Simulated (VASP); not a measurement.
## GaN: single point with r2SCAN

GaN:

```
CELL_PARAMETERS angstrom
3.18998 0.00000 0.00000
-1.59499 2.76261 0.00000
0.00000 0.00000 10.28733
ATOMIC_POSITIONS crystal
Ga 0.00000 0.00000 0.78587
Ga 0.66667 0.33333 0.03735
Ga 0.33333 0.66667 0.53735
Ga 0.00000 0.00000 0.28587
N 0.00000 0.00000 0.09304
N 0.66667 0.33333 0.34375
N 0.00000 0.00000 0.59304
N 0.33333 0.66667 0.84374
```

```json
{
  "Program": "VASP 6.6.1",
  "Task": "single point",
  "Functional": "r2SCAN",
  "Potentials or basis": "VASP PAW PBE potentials, release 64 (Ga_d, N)",
  "Cutoff": "520 eV",
  "k mesh": "10 × 10 × 3",
  "Occupations": "fermi-dirac, width 0.05 eV",
  "Spin": "no spin polarisation",
  "Dipole correction": "no",
  "Further INCAR settings": "ALGO = Normal; EDIFF = 1e-06; NBANDS = 46"
}
```

| Property | Result |
| --- | --- |
| Pressure | -1.8 GPa |
| Largest force | 0.398 eV/Å |
| Band gap on the k mesh | 1.36 eV |

Forces in eV/Å, atoms in the order of the input:
```
Ga   0.000  0.000 -0.027
Ga   0.000  0.000 -0.166
Ga   0.000  0.000 -0.166
Ga   0.000  0.000 -0.027
N    0.000  0.000 -0.205
N    0.000  0.000  0.398
N    0.000  0.000 -0.205
N    0.000  0.000  0.398
```

Stress tensor (GPa, compression positive):
```
-4.44  0.00  0.00
 0.00 -4.44  0.00
 0.00  0.00  3.42
```

Levels at points of the mesh, in eV from the valence-band top:
```tsv
k point	band 34	band 35	band 36	band 37	band 38	band 39
(0.00, 0.00, 0.00)	-0.54	-0.54	0.00	1.36	3.92	4.18
(0.50, 0.00, 0.00)	-2.01	-1.57	-0.82	2.45	2.98	5.33
```

Run time: 5 min on 1 thread of AMD EPYC 9R45 (Zen 5) (shared host), peak memory 0.23 GiB.

Caveat: the stress differs along the axes, from -4 to 3 GPa; the PAW data sets were made with another functional, which shifts forces and pressure a little.
